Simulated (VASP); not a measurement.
Here is a VASP 6.6.1 calculation.

File POSCAR:

```
Mg2ZnO3
1.0
    3.0329990000      0.0000000000      0.0000000000
   -1.5164990000      2.6266540000      0.0000000000
    0.0000000000      0.0000000000      7.4033160000
Mg Zn O
2 1 3
Direct
    0.3333333333      0.6666666667      0.6658000000
    0.6336959997      0.3333333333      0.3342000000
    0.0000000000      0.0000000000      0.0000000000
    0.3333333333      0.6666666667      0.1726190000
    0.6666666667      0.3333333333      0.8273810000
    0.0000000000      0.0000000000      0.5000000000
```

INCAR.step1

```
SYSTEM = Mg2ZnO3
PREC = Accurate
ENCUT = 660
ISMEAR = 0
SIGMA = 0.01
LREAL = .FALSE.
LASPH = .TRUE.
NELM = 120
NBANDS = 26
GGA = PE
ALGO = Normal
EDIFF = 1E-5
LWAVE = .TRUE.
LCHARG = .FALSE.
GGA_COMPAT = .FALSE.
```

The input INCAR.step2:

```
SYSTEM = Mg2ZnO3
PREC = Accurate
ENCUT = 660
EDIFF = 1E-6
ISMEAR = 0
SIGMA = 0.01
LREAL = .FALSE.
LASPH = .TRUE.
NELM = 120
ALGO = Normal
ISIF = 2
LWAVE = .FALSE.
LCHARG = .TRUE.
METAGGA = R2SCAN
LMIXTAU = .TRUE.
LELF = .TRUE.
LVHAR = .TRUE.
NBANDS = 26
ISTART = 1
GGA_COMPAT = .FALSE.
```

Contents of KPOINTS:

```
regular mesh
0
G
  12 12 4
  0 0 0
```

Potentials or basis: VASP PAW PBE potentials, release 64 (Mg, Zn, O).

Run with:

```console
$ cat potpaw_PBE.64/Mg/POTCAR potpaw_PBE.64/Zn/POTCAR potpaw_PBE.64/O/POTCAR > POTCAR
$ cp INCAR.step1 INCAR
$ mpirun -np 1 vasp_std > vasp.out
$ cp INCAR.step2 INCAR
$ mpirun -np 1 vasp_std > vasp.out
```

Q: What does it give for the pressure?

A: -7.0 GPa.

Q: Estimate the band gap on the k mesh.

A: 3.57 eV (least direct gap 3.64 eV).

Q: Estimate the largest force.

A: 0.532 eV/Å.

Stress tensor (GPa, compression positive):
```
-7.01 -0.22  0.06
-0.22 -7.26 -0.24
 0.06 -0.24 -6.71
```

Caveat: the cell stands under tension; the PAW data sets were made with another functional, which shifts forces and pressure a little. A k mesh can miss the band edges.

Timing: the r2SCAN single point behind this (6 atoms in its input) took 46 min of wall time on one MPI rank of virtual AMD Turin. The host was shared, so the time is rough.
